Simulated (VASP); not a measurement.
# InGaP2 (P-4m2) in VASP: single point with r2SCAN

Aim: the single point of InGaP2 with r2SCAN.

Program: VASP 6.6.1. These are calculated values, not measurements. Logs are shortened: lines on timing, memory, paths and dates and some standing lists are left out, and cuts for length are marked.

### Step 1. The cell of the first run

The structure is tetragonal, space group P-4m2 (No. 115). Conventional cell: a = 4.083 Å, b = 4.083 Å, c = 5.825 Å, α = 90.00°, β = 90.00°, γ = 90.00°. Within 3.2 Å of Ga (site symmetry -4m2) lie 4 P at 2.44 Å. P (site symmetry 2mm) has 2 Ga at 2.44 Å and 2 In at 2.58 Å within 3.2 Å. In (site symmetry -4m2) has 4 P at 2.58 Å within 3.4 Å.

### Step 2. Single point, r2SCAN (24.27 Å³/atom)

The input, POSCAR:

```
InGaP2
1.0
    4.0828664341      0.0000000000      0.0000000000
    0.0000000000      4.0828664341      0.0000000000
    0.0000000000      0.0000000000      5.8246366626
Ga P In
1 2 1
Direct
    0.0000000000      0.0000000000      0.0000000000
    0.0000000000      0.5000000000      0.2286480191
    0.5000000000      0.0000000000      0.7713519809
    0.5000000000      0.5000000000      0.5000000000
```

The input, INCAR.step1:

```
PREC     = Accurate       # precision mode
ENCUT    = 550            # plane-wave cutoff, eV
ISMEAR   = 0              # smearing method
SIGMA    = 0.01           # smearing width, eV
LREAL    = F              # projectors in reciprocal space
LASPH    = T              # aspherical terms in the spheres
NELM     = 120            # most SCF steps
NBANDS   = 26             # bands
GGA      = PE             # functional
ALGO     = Normal         # electronic algorithm
EDIFF    = 1E-5           # SCF threshold, eV
LWAVE    = T              # write WAVECAR
LCHARG   = F              # write CHGCAR
GGA_COMPAT= F
```

The input, INCAR.step2:

```
PREC     = Accurate       # precision mode
ENCUT    = 550            # plane-wave cutoff, eV
EDIFF    = 1E-6           # SCF threshold, eV
ISMEAR   = 0              # smearing method
SIGMA    = 0.01           # smearing width, eV
LREAL    = F              # projectors in reciprocal space
LASPH    = T              # aspherical terms in the spheres
NELM     = 120            # most SCF steps
ALGO     = Normal         # electronic algorithm
ISIF     = 2              # what is computed and relaxed
LWAVE    = F              # write WAVECAR
LCHARG   = F              # write CHGCAR
METAGGA  = R2SCAN         # meta-GGA
LMIXTAU  = T            
NBANDS   = 26             # bands
ISTART   = 1            
GGA_COMPAT= F
```

The input, KPOINTS:

```
regular mesh
0
Gamma
  6 6 4
```

Potentials or basis: VASP PAW PBE potentials, release 64 (Ga_d, P, In_d).

Launch:

```console
$ cat potpaw_PBE.64/Ga_d/POTCAR potpaw_PBE.64/P/POTCAR potpaw_PBE.64/In_d/POTCAR > POTCAR
$ cp INCAR.step1 INCAR
$ mpirun -np 1 vasp_std > vasp.out
$ cp INCAR.step2 INCAR
$ mpirun -np 1 vasp_std > vasp.out
```

OUTCAR:

```text
PREC = Accurate
   ENCUT = 550
   EDIFF = 1E-6
   ISMEAR = 0
   LREAL = F
   LASPH = T
   NELM = 120
   ISIF = 2
   METAGGA = R2SCAN
   ISTART = 1

 ion  position               nearest neighbor table
   1  0.000  0.000  0.000-   2 2.44   3 2.44   2 2.44   3 2.44
   2  0.000  0.500  0.229-   1 2.44   1 2.44   4 2.58   4 2.58
   3  0.500  0.000  0.771-   1 2.44   1 2.44   4 2.58   4 2.58
   4  0.500  0.500  0.500-   2 2.58   3 2.58   3 2.58   2 2.58

  LATTYP: Found a simple tetragonal cell.
 ALAT       =     4.0828664341
 C/A-ratio  =     1.4266047535

  Lattice vectors:

 A1 = (   4.0828664341,   0.0000000000,   0.0000000000)
 A2 = (   0.0000000000,   4.0828664341,   0.0000000000)
 A3 = (   0.0000000000,   0.0000000000,   5.8246366626)

Analysis of symmetry for initial positions (statically):
=====================================================================
 Subroutine PRICEL returns:
 Original cell was already a primitive cell.

 Routine SETGRP: Setting up the symmetry group for a
 simple tetragonal supercell.

 Subroutine GETGRP returns: Found  8 space group operations
 (whereof  8 operations were pure point group operations)
 out of a pool of 16 trial point group operations.

The static configuration has the point symmetry D_2d.

Analysis of symmetry for dynamics (positions and initial velocities):
=====================================================================
 Subroutine PRICEL returns:
 Original cell was already a primitive cell.

 Routine SETGRP: Setting up the symmetry group for a
 simple tetragonal supercell.

 Subroutine GETGRP returns: Found  8 space group operations
 (whereof  8 operations were pure point group operations)
 out of a pool of 16 trial point group operations.

The dynamic configuration has the point symmetry D_2d.

 Subroutine INISYM returns: Found  8 space group operations
 (whereof  8 operations are pure point group operations),
 and found     1 'primitive' translations

----------------------------------------------------------------------------------------

                                     Primitive cell

  volume of cell :      97.0955

  direct lattice vectors                    reciprocal lattice vectors
     4.082866434  0.000000000  0.000000000     0.244925965  0.000000000  0.000000000
     0.000000000  4.082866434  0.000000000     0.000000000  0.244925965  0.000000000
     0.000000000  0.000000000  5.824636663     0.000000000  0.000000000  0.171684529

  length of vectors
     4.082866434  4.082866434  5.824636663     0.244925965  0.244925965  0.171684529

  position of ions in fractional coordinates (direct lattice)
     0.000000000  0.000000000  0.000000000
     0.000000000  0.500000000  0.228648019
     0.500000000  0.000000000  0.771351981
     0.500000000  0.500000000  0.500000000

  ion indices of the primitive-cell ions
   primitive index   ion index
                 1           1
                 2           2
                 3           3
                 4           4

----------------------------------------------------------------------------------------

 KPOINTS: regular mesh

Automatic generation of k-mesh.
 Grid dimensions read from file:
 generate k-points for:    6    6    4

 Generating k-lattice:

  Cartesian coordinates                     Fractional coordinates (reciprocal lattice)
     0.040820994  0.000000000  0.000000000     0.166666667  0.000000000  0.000000000
     0.000000000  0.040820994  0.000000000     0.000000000  0.166666667  0.000000000
     0.000000000  0.000000000  0.042921132     0.000000000  0.000000000  0.250000000

  Length of vectors
     0.040820994  0.040820994  0.042921132

  Shift w.r.t. Gamma in fractional coordinates (k-lattice)
     0.000000000  0.000000000  0.000000000

 Subroutine IBZKPT returns following result:
 ===========================================

 Found     30 irreducible k-points:

 Following reciprocal coordinates:
            Coordinates               Weight
  0.000000  0.000000  0.000000      1.000000
  0.166667  0.000000  0.000000      4.000000
  0.333333  0.000000  0.000000      4.000000
  0.500000  0.000000  0.000000      2.000000
  0.166667  0.166667  0.000000      4.000000
  0.333333  0.166667  0.000000      8.000000
[... 16 lines left out ...]
  0.333333  0.000000  0.500000      4.000000
  0.500000  0.000000  0.500000      2.000000
 [... further k-points ...]
   k-points           NKPTS =     30   k-points in BZ     NKDIM =     30   number of bands    NBANDS=     26
   number of dos      NEDOS =    301   number of ions     NIONS =      4
   total plane-waves  NPLWV =  49152
   dimension x,y,z NGX =    32 NGY =   32 NGZ =   48
   dimension x,y,z NGXF=    64 NGYF=   64 NGZF=   96
   ions per type =               1   2   1
   NGX,Y,Z   is equivalent  to a cutoff of  13.03, 13.03, 13.70 a.u.
   NGXF,Y,Z  is equivalent  to a cutoff of  26.06, 26.06, 27.40 a.u.
 SYSTEM =  unknown system
   PREC   = accura    normal or accurate (medium, high low for compatibility)
   ISTART =      1    job   : 0-new  1-cont  2-samecut
   ICHARG =      0    charge: 1-file 2-atom 10-const
   ISPIN  =      1    spin polarized calculation?
   LNONCOLLINEAR =      F non collinear calculations
   LSORBIT =      F    spin-orbit coupling
   LASPH  =      T    aspherical Exc in radial PAW
   ENCUT  =  550.0 eV  40.42 Ry    6.36 a.u.   7.81  7.81 11.14*2*pi/ulx,y,z
   NELM   =    120;   NELMIN=  2; NELMDL=  0     # of ELM steps
   EDIFF  = 0.1E-05   stopping-criterion for ELM
   LREAL  =      F    real-space projection
   EDIFFG = 0.1E-04   stopping-criterion for IOM
   NSW    =      0    number of steps for IOM
   IBRION =     -1    ionic relax: 0-MD 1-quasi-New 2-CG
   NFREE  =      0    steps in history (QN), initial steepest desc. (CG)
   ISIF   =      2    stress and relaxation
   ISYM   =      2    0-nonsym 1-usesym 2-fastsym
   POTIM  = 0.5000    time-step for ionic-motion
   TEBEG  =    0.0;   TEEND  =   0.0 temperature during run
   PSTRESS=    0.0 pullay stress
   NELECT =      36.0000    total number of electrons
   NUPDOWN=      -1.0000    fix difference up-down
   EMIN   =  10.00;   EMAX   =-10.00  energy-range for DOS
   EFERMI =   0.00;   METHOD = LEGACY
   ISMEAR =     0;   SIGMA  =   0.01  broadening in eV -4-tet -1-fermi 0-gaus
   EFERMI_NEDOS =   21; number of points for ismear=-14 and -15
   IALGO  =     38    algorithm
   IMIX   =      4    mixing-type and parameters
     AMIX     =   0.40;   BMIX     =  1.00
     AMIX_MAG =   1.60;   BMIX_MAG =  1.00
  volume/ion in A,a.u.               =      24.27       163.81
  Fermi-wavevector in a.u.,A,eV,Ry     =   1.176096  2.222498 18.819588  1.383201
  Thomas-Fermi vector in A             =   2.312465
   LORBIT       =      0    0 simple, 1 ext, 2 COOP (PROOUT), +10 PAW based schemes
   METAGGA = R2SCAN    functional components
   LHFCALC =     F    Hartree Fock is set to
   AEXX    =    0.0000 exact exchange contribution
   IVDW    =     0    specifies the selected vdW correction
   LEPSILON=     F    determine dielectric tensor
   LRPA    =     F    only Hartree local field effects (RPA)
 non-spin polarized calculation
 Gauss-broadening in eV      SIGMA  =   0.01
  energy-cutoff  :      550.00
  volume of cell :       97.10
 maximum number of plane-waves:      2872
 NGX is ok and might be reduce to    32
   NGX = 15   NGY = 15   NGZ = 23

 number of electron      36.0000000 magnetization

 Free energy of the ion-electron system (eV)
  ---------------------------------------------------
  ext. energy  EPLUGINS =         0.00000000
  ---------------------------------------------------
  free energy    TOTEN  =       -53.56743845 eV

  energy without entropy =      -53.56743845  energy(sigma->0) =      -53.56743845

 E-fermi :   4.2131     XC(G=0):  -9.8743

 val. band max:        4.1447549712   @ k =   0.0000   0.0000   0.0000
 cond. band min:       5.1319098893   @ k =   0.0000   0.0000   0.0000
 fundamental gap:      0.9871549180
 Fermi energy:         4.2131071296

 k-point     1 :       0.0000    0.0000    0.0000
  band No.  band energies     occupation
      1     -10.9186      2.00000
      2     -10.8529      2.00000
      3     -10.8529      2.00000
      4     -10.8107      2.00000
      5     -10.7681      2.00000
      6     -10.5249      2.00000
[... 18 lines left out ...]
     25      12.8574      0.00000
     26      13.6940      0.00000

 k-point     2 :       0.1667    0.0000    0.0000
  band No.  band energies     occupation
      1     -10.9132      2.00000
      2     -10.8605      2.00000
      3     -10.8520      2.00000
      4     -10.8076      2.00000
      5     -10.7701      2.00000
      6     -10.5118      2.00000
[... 18 lines left out ...]
     25      12.8124      0.00000
     26      12.8285      0.00000

 k-point     3 :       0.3333    0.0000    0.0000
  band No.  band energies     occupation
      1     -10.9041      2.00000
      2     -10.8743      2.00000
      3     -10.8503      2.00000
      4     -10.8011      2.00000
      5     -10.7741      2.00000
      6     -10.4918      2.00000
[... 18 lines left out ...]
     25      11.4458      0.00000
     26      11.9315      0.00000

 k-point     4 :       0.5000    0.0000    0.0000
  band No.  band energies     occupation
      1     -10.9012      2.00000
      2     -10.8799      2.00000
      3     -10.8494      2.00000
      4     -10.7976      2.00000
      5     -10.7762      2.00000
      6     -10.4897      2.00000
[... 18 lines left out ...]
     25      10.4636      0.00000
     26      10.7463      0.00000

 k-point     5 :       0.1667    0.1667    0.0000
  band No.  band energies     occupation
      1     -10.9091      2.00000
      2     -10.8682      2.00000
      3     -10.8499      2.00000
      4     -10.8053      2.00000
      5     -10.7724      2.00000
      6     -10.4993      2.00000
[... 18 lines left out ...]
     25      11.5463      0.00000
     26      11.7004      0.00000

 k-point     6 :       0.3333    0.1667    0.0000
  band No.  band energies     occupation
      1     -10.9038      2.00000
      2     -10.8818      2.00000
      3     -10.8455      2.00000
      4     -10.7999      2.00000
      5     -10.7769      2.00000
      6     -10.4822      2.00000
[... 427 lines left out ...]
 k-point    21 :       0.0000    0.0000    0.5000
  band No.  band energies     occupation
      1     -10.9125      2.00000
      2     -10.8508      2.00000
      3     -10.8508      2.00000
      4     -10.8098      2.00000
      5     -10.7679      2.00000
      6     -10.5454      2.00000
[... 18 lines left out ...]
     25      10.9844      0.00000
     26      11.1745      0.00000

 k-point    22 :       0.1667    0.0000    0.5000
  band No.  band energies     occupation
      1     -10.9088      2.00000
      2     -10.8595      2.00000
      3     -10.8508      2.00000
      4     -10.8068      2.00000
      5     -10.7703      2.00000
      6     -10.5297      2.00000
[... 18 lines left out ...]
     25      10.4909      0.00000
     26      10.7192      0.00000

 k-point    23 :       0.3333    0.0000    0.5000
  band No.  band energies     occupation
      1     -10.9040      2.00000
      2     -10.8743      2.00000
      3     -10.8507      2.00000
      4     -10.8010      2.00000
      5     -10.7753      2.00000
      6     -10.5043      2.00000
[... 18 lines left out ...]
     25      11.1023      0.00000
     26      11.7513      0.00000

 k-point    24 :       0.5000    0.0000    0.5000
  band No.  band energies     occupation
      1     -10.9038      2.00000
      2     -10.8796      2.00000
      3     -10.8507      2.00000
      4     -10.7981      2.00000
      5     -10.7777      2.00000
      6     -10.4980      2.00000
[... 18 lines left out ...]
     25      11.9428      0.00000
     26      12.2480      0.00000

 [... further k-points ...]

------------------------ aborting loop because EDIFF is reached ----------------------------------------

  FORCE on cell =-STRESS in cart. coord.  units (eV):
  Direction    XX          YY          ZZ          XY          YZ          ZX
  --------------------------------------------------------------------------------------
  -------------------------------------------------------------------------------------
  Total       -2.4079711     -2.4079711     -2.4616233      0.0000000      0.0000000      0.0000000
  in kB      -39.7340352    -39.7340352    -40.6193513      0.0000000      0.0000000      0.0000000
  external PRESSURE =     -40.0291406 kB  Pullay stress =       0.0000000 kB

 VOLUME and BASIS-vectors are now :
 -----------------------------------------------------------------------------
  energy-cutoff  :      550.00
  volume of cell :       97.10
      direct lattice vectors                 reciprocal lattice vectors
     4.082866434  0.000000000  0.000000000     0.244925965  0.000000000  0.000000000
     0.000000000  4.082866434  0.000000000     0.000000000  0.244925965  0.000000000
     0.000000000  0.000000000  5.824636663     0.000000000  0.000000000  0.171684529

 POSITION                                       TOTAL-FORCE (eV/Angst)
 -----------------------------------------------------------------------------------
      0.00000      0.00000      0.00000        -0.000000      0.000000      0.000000
      0.00000      2.04143      1.33179        -0.000000      0.000000      0.062845
      2.04143      0.00000      4.49285         0.000000      0.000000     -0.062845
      2.04143      2.04143      2.91232        -0.000000     -0.000000      0.000000
 -----------------------------------------------------------------------------------
    total drift:                                0.000000      0.000000     -0.000000

  FREE ENERGIE OF THE ION-ELECTRON SYSTEM (eV)
  ---------------------------------------------------
  free  energy   TOTEN  =       -53.5674384469 eV

  energy  without entropy=      -53.5674384469  energy(sigma->0) =      -53.56743845
```

It took 4.7 min on 1 thread of Intel Xeon 8259CL, shared host; peak memory 0.28 GiB.

What came out:

```yaml
Free_energy: -53.5674 eV
Pressure: -4.0 GPa
Largest_force: 0.063 eV/Å
Band_gap_on_the_k_mesh: 0.99 eV
```

Forces in eV/Å, atoms in the order of the input:
```
Ga   0.000  0.000  0.000
P    0.000  0.000  0.063
P    0.000  0.000 -0.063
In   0.000  0.000  0.000
```

Levels at points of the mesh, in eV from the valence-band top:
```csv
k point,band 15,band 16,band 17,band 18,band 19,band 20,band 21,band 22
"(0.00, 0.00, 0.00)",-2.47,-0.17,0.00,0.00,0.99,2.09,2.36,4.29
"(0.50, 0.00, 0.00)",-3.12,-2.83,-1.43,-0.77,2.65,3.81,5.19,5.48
"(0.50, 0.50, 0.00)",-2.60,-2.42,-2.42,-2.22,2.01,2.01,2.10,2.46
"(0.00, 0.00, 0.50)",-1.86,-1.86,-1.12,-1.12,2.37,2.51,3.56,3.87
"(0.50, 0.00, 0.50)",-1.40,-1.06,-1.03,-0.68,1.36,1.89,4.68,5.04
"(0.50, 0.50, 0.50)",-3.16,-3.08,-2.99,-2.99,4.61,4.66,4.71,4.71
```

Caveat: the cell stands under tension; the PAW data sets were made with another functional, which shifts forces and pressure a little; spin-orbit coupling is left out, which moves the levels of the heavy elements. A k mesh can miss the band edges.
